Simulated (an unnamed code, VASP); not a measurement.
**One calculation of MoS2, two programs**

```
Mo S
1.0
     3.14307    0.00000    0.00000
    -1.57153    2.72198    0.00000
     0.18855    0.00000   18.85518
Mo S
3 6
Direct
  0.00001 0.00003 0.00023
  0.66668 0.33336 0.33357
  0.33334 0.66670 0.66690
  0.33793 0.66666 0.25092
  0.66206 0.33331 0.08285
  0.00460 0.99999 0.58425
  0.32872 0.66665 0.41618
  0.67127 0.33332 0.91758
  0.99539 0.99998 0.74952
```

Change from the starting cell: shear of c along a, cell held, atoms relaxed: +1.0 %.

Alike in both runs: functional PBEsol; k mesh 12 × 12 × 2; occupations gaussian, width 0.02 eV; no spin polarisation.

The unnamed code relaxed the structure, and its values are those at the end. VASP's run is a single point on that final structure, the one shown.

|  | VASP | unnamed code |
| --- | --- | --- |
| version | VASP 6.6.1 | unnamed code |
| potentials or method | VASP PAW PBE potentials, release 64 (Mo_sv, S) | scalar-relativistic, plane waves, PAW |
| plane-wave cutoff (eV) | 520 | 420 |
| valence electrons in the cell | 78 | 78 |

```tsv
	VASP	unnamed code	unnamed code less VASP
gap on the k mesh at the Fermi level (eV)	1.02	1.01	-0.015
least direct gap on the mesh (eV)	1.80	1.79	-0.005
pressure (GPa)	0.0	0.0	+0.02
rms of the force components (eV/Å)	0.003	0.003	-0.0001
```

VASP's potentials were made for PBE, not for PBEsol. The unnamed code's warnings: stress scf threshold loose.

Cost of the runs:

|  | unnamed code | VASP |
| --- | --- | --- |
| wall time | 157 s | not given |
| run on | 1 thread | 4 cores (one MPI rank each) |
| processor | Intel Xeon Platinum 8375C (Ice Lake) | Intel Xeon Platinum 8259CL (Skylake/Cascade Lake) |
| launch command | `dft run input.yaml --threads 1 --pin off --max-ram 2560MiB --backend cpu --events-out ev --progress --plain --runs-dir out` | `mpirun -np 4 vasp_std > vasp.out` |

Each time is that of a single run on a shared host, so it is rough. The unnamed code's time covers its whole relaxation, of 3 steps. The unnamed code was a development build. These times show the scale of the cost.
